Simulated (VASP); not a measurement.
# W8C8F in VASP: further runs, part 2 of 2

VASP 6.6.1. Earlier steps stand in the parts before.

### Step 3. Single point, PBEsol

The input, INCAR:

```
SYSTEM = W8C8F
  ALGO = Normal
  EDIFF = 1E-6
  ENCUT = 520
  GGA = PS
  ISIF = 2
  ISMEAR = 0
  LASPH = .TRUE.
  LCHARG = .TRUE.
  LELF = .TRUE.
  LREAL = Auto
  LVHAR = .TRUE.
  LWAVE = .FALSE.
  NBANDS = 90
  NELM = 80
  PREC = Accurate
  SIGMA = 0.15
```

The input, KPOINTS:

```
k-points
0
G
  4 4 1
  0 0 0
```

The input, POSCAR:

```
W8C8F
1.0
    5.7877000000      0.0000000000      0.0000000000
   -2.8938500000      5.0122950000      0.0000000000
    0.0000000000      0.0000000000     17.2448500000
W C F
8 8 1
Direct
    0.0000000000      0.0000000000      0.0579883269
    0.0011340623      0.0023693737      0.2219970020
   -0.0000000499      0.4999999002      0.0579883269
    0.0010861315      0.4995111022      0.2220507572
    0.5000000000      0.0000000000      0.0579883269
    0.5001553865      0.0004058021      0.2225736379
    0.4999999501      0.4999999002      0.0579883269
    0.4983107396      0.4995017253      0.2220426388
    0.3334970750      0.1667812848      0.1337397542
    0.3317836717      0.1688958850      0.2867559880
    0.3334369547      0.6669174500      0.1337605140
    0.3318062041      0.6637260975      0.2867801112
    0.8332602578      0.1667938539      0.1337439873
    0.8369889212      0.1688956855      0.2867594093
    0.8334067414      0.6668546045      0.1354858987
    0.8336687658      0.6675459046      0.2948658875
   -0.1658955919      0.6687230101      0.3715000130
```

Potentials or basis: VASP PAW PBE potentials, release 64 (W_sv, C, F).

Command:

```bash
$ cat potpaw_PBE.64/W_sv/POTCAR potpaw_PBE.64/C/POTCAR potpaw_PBE.64/F/POTCAR > POTCAR
$ mpirun -np 1 vasp_std > vasp.out
```

OUTCAR:

```text
SYSTEM = W8C8F
   EDIFF = 1E-6
   ENCUT = 520
   GGA = PS
   ISIF = 2
   ISMEAR = 0
   LASPH = .TRUE.
   LREAL = Auto
   NELM = 80
   PREC = Accurate

 ion  position               nearest neighbor table
   1  0.000  0.000  0.058-   9 2.12  13 2.12  15 2.14   2 2.83   7 2.89   3 2.89   5 2.89   5 2.89
                             3 2.89   7 2.89
   2  0.001  0.002  0.222-  10 2.00  14 2.00  16 2.10  15 2.25  13 2.26   9 2.26   1 2.83   8 2.88
                             4 2.88   6 2.89   6 2.89   4 2.91   8 2.91
   3  1.000  0.500  0.058-  13 2.12  11 2.12  15 2.14   4 2.83   5 2.89   1 2.89   7 2.89   7 2.89
                             1 2.89   5 2.89
   4  0.001  0.500  0.222-  14 2.00  12 2.00  16 2.10  15 2.25  11 2.26  13 2.26   3 2.83   2 2.88
                             8 2.88   6 2.89   6 2.89   8 2.91   2 2.91
   5  0.500  0.000  0.058-  11 2.12  13 2.12   9 2.12   6 2.84   3 2.89   7 2.89   1 2.89   1 2.89
                             7 2.89   3 2.89
   6  0.500  0.000  0.223-  12 2.02  14 2.02  10 2.02   9 2.27  13 2.27  11 2.27   5 2.84   8 2.89
                             4 2.89   2 2.89   2 2.89   4 2.89   8 2.89
   7  0.500  0.500  0.058-   9 2.12  11 2.12  15 2.14   8 2.83   1 2.89   5 2.89   3 2.89   3 2.89
                             5 2.89   1 2.89
   8  0.498  0.500  0.222-  10 2.00  12 2.00  16 2.10  15 2.25  11 2.26   9 2.26   7 2.83   2 2.88
                             4 2.88   6 2.89   6 2.89   4 2.91   2 2.91
   9  0.333  0.167  0.134-   7 2.12   5 2.12   1 2.12   2 2.26   8 2.26   6 2.27
  10  0.332  0.169  0.287-   8 2.00   2 2.00   6 2.02
  11  0.333  0.667  0.134-   5 2.12   3 2.12   7 2.12   8 2.26   4 2.26   6 2.27
  12  0.332  0.664  0.287-   4 2.00   8 2.00   6 2.02
  13  0.833  0.167  0.134-   3 2.12   5 2.12   1 2.12   2 2.26   4 2.26   6 2.27
  14  0.837  0.169  0.287-   4 2.00   2 2.00   6 2.02
  15  0.833  0.667  0.135-   1 2.14   7 2.14   3 2.14   4 2.25   8 2.25   2 2.25
  16  0.834  0.668  0.295-  17 1.32   2 2.10   8 2.10   4 2.10
  17  0.834  0.669  0.372-  16 1.32

  LATTYP: Found a hexagonal cell.
 ALAT       =     5.7877000000
 C/A-ratio  =     2.9795687406

  Lattice vectors:

 A1 = (   5.7877000000,   0.0000000000,   0.0000000000)
 A2 = (  -2.8938500000,   5.0122950000,   0.0000000000)
 A3 = (   0.0000000000,   0.0000000000,  17.2448500000)

Analysis of symmetry for initial positions (statically):
=====================================================================
 Subroutine PRICEL returns:
 Original cell was already a primitive cell.

[... 171 lines left out ...]
 maximum number of plane-waves:     13488
 NGX is ok and might be reduce to    48

 number of electron     150.9999981 magnetization

 Free energy of the ion-electron system (eV)
  ---------------------------------------------------
  ext. energy  EPLUGINS =         0.00000000
  ---------------------------------------------------
  free energy    TOTEN  =      -177.85594002 eV

  energy without entropy =     -177.78888480  energy(sigma->0) =     -177.82241241

 E-fermi :  -0.0942     XC(G=0):  -5.9042

 val. band max:       -0.1074397779   @ k =   0.0000   0.2500   0.0000
 cond. band min:       0.0417048005   @ k =   0.5000   0.5000   0.0000
 fundamental gap:      0.1491445784
 Fermi energy:        -0.0942397841

 k-point     1 :       0.0000    0.0000    0.0000
  band No.  band energies     occupation
      1     -73.8748      2.00000
      2     -73.8163      2.00000
      3     -73.8161      2.00000
      4     -73.8136      2.00000
      5     -73.7833      2.00000
      6     -73.6701      2.00000
[... 889 lines left out ...]
     86       2.4921      0.00000
     87       2.5562      0.00000
 [bands above 87 left out]

------------------------ aborting loop because EDIFF is reached ----------------------------------------

  FORCE on cell =-STRESS in cart. coord.  units (eV):
  Direction    XX          YY          ZZ          XY          YZ          ZX
  --------------------------------------------------------------------------------------
  -------------------------------------------------------------------------------------
  Total        2.3304785      2.4023567      1.5604356      0.0039993     -0.1427723      0.0198421
  in kB        7.4636906      7.6938909      4.9975182      0.0128084     -0.4572488      0.0635470
  external PRESSURE =       6.7183666 kB  Pullay stress =       0.0000000 kB

 VOLUME and BASIS-vectors are now :
 -----------------------------------------------------------------------------
  energy-cutoff  :      520.00
  volume of cell :      500.27
      direct lattice vectors                 reciprocal lattice vectors
     5.787700000  0.000000000  0.000000000     0.172780206  0.099754703  0.000000000
    -2.893850000  5.012295000  0.000000000     0.000000000  0.199509406  0.000000000
     0.000000000  0.000000000 17.244850000     0.000000000  0.000000000  0.057988327

 POSITION                                       TOTAL-FORCE (eV/Angst)
 -----------------------------------------------------------------------------------
      0.00000      0.00000      1.00000        -0.001365     -0.104852     -0.064911
     -0.00029      0.01188      3.82830         0.000270     -0.036234     -0.021771
      4.34077      2.50615      1.00000        -0.100117      0.066819     -0.058292
     -1.43922      2.50370      3.82923        -0.028553      0.014978     -0.025216
      2.89385      0.00000      1.00000        -0.000846      0.007059     -0.078885
      2.89358      0.00203      3.83825         0.000514     -0.003192     -0.025627
[... 9 lines left out ...]
      2.89325      3.34594      5.08492         0.000357     -0.008387     -0.393744
      2.89236      3.35184      6.40646         0.002449     -0.013084      0.443762
 -----------------------------------------------------------------------------------
    total drift:                                0.000289      0.003815     -0.037151

  FREE ENERGIE OF THE ION-ELECTRON SYSTEM (eV)
  ---------------------------------------------------
  free  energy   TOTEN  =      -177.8559400168 eV

  energy  without entropy=     -177.7888847997  energy(sigma->0) =     -177.82241241
```

OSZICAR:

```text
N       E                     dE             d eps       ncg     rms          rms(c)
DAV:   1     0.177596551494E+04    0.17760E+04   -0.88320E+04  2144   0.158E+03
DAV:   2    -0.790626848481E+02   -0.18550E+04   -0.18203E+04  2060   0.476E+02
DAV:   3    -0.196417015582E+03   -0.11735E+03   -0.11404E+03  2176   0.117E+02
[... 23 lines left out ...]
DAV:  27    -0.177855925526E+03   -0.19281E-04   -0.67559E-07  1304   0.316E-03    0.141E-03
DAV:  28    -0.177855934331E+03   -0.88053E-05   -0.59937E-07  1280   0.214E-03    0.473E-04
DAV:  29    -0.177855937648E+03   -0.33172E-05   -0.12740E-07  1160   0.123E-03    0.237E-04
DAV:  30    -0.177855939370E+03   -0.17213E-05   -0.75492E-08  1200   0.694E-04    0.202E-04
DAV:  31    -0.177855940017E+03   -0.64715E-06   -0.29597E-08  1112   0.468E-04
   1 F= -.17785594E+03 E0= -.17782241E+03  d E =-.670552E-01
```

stdout:

```text
POSCAR found type information on POSCAR W C F
 POSCAR found :  3 types and      17 ions
 scaLAPACK will be used
 -----------------------------------------------------------------------------
|                                                                             |
|                                                                             |
|     You enforced a specific xc type in the INCAR file but a different       |
|     I HOPE YOU KNOW WHAT YOU ARE DOING!                                     |
|                                                                             |
 -----------------------------------------------------------------------------

 LDA part: xc-table for (Slater+PW92), standard interpolation
 POSCAR, INCAR and KPOINTS ok, starting setup
 FFT: planning ... GRIDC
 FFT: planning ... GRID_SOFT
 FFT: planning ... GRID
 WAVECAR not read
 entering main loop
```

Run time: 17 min. Hardware: 1 thread of AMD EPYC 9R45 (Zen 5), shared host; peak memory 0.74 GiB.

Results:

```
Free energy            : -177.8559 eV
Largest force          : 0.444 eV/Å
Band gap on the k mesh : zero (an odd number of electrons rules out a gap without spin polarisation)
```

Forces on the atoms (eV/Å):
```
W   -0.001 -0.105 -0.065
W    0.000 -0.036 -0.022
W   -0.100  0.067 -0.058
W   -0.029  0.015 -0.025
W   -0.001  0.007 -0.079
W    0.001 -0.003 -0.026
W    0.098  0.067 -0.059
W    0.029  0.015 -0.025
C    0.001  0.000 -0.001
C   -0.006  0.001  0.102
C    0.000  0.002 -0.002
C    0.000 -0.007  0.101
C   -0.001  0.000 -0.002
C    0.006  0.001  0.102
C    0.001 -0.001  0.010
C    0.000 -0.008 -0.394
F    0.002 -0.013  0.444
```

Caveat: there is no dipole correction, which matters where the two faces differ; the PAW data sets were made with another functional, which shifts forces and pressure a little; spin-orbit coupling is left out, which moves the levels of the heavy elements; an odd number of electrons without spin polarisation forces a metal; a magnetic or distorted state may lie lower.

The gap in the log of VASP goes by the Fermi energy; the results here count the filled bands.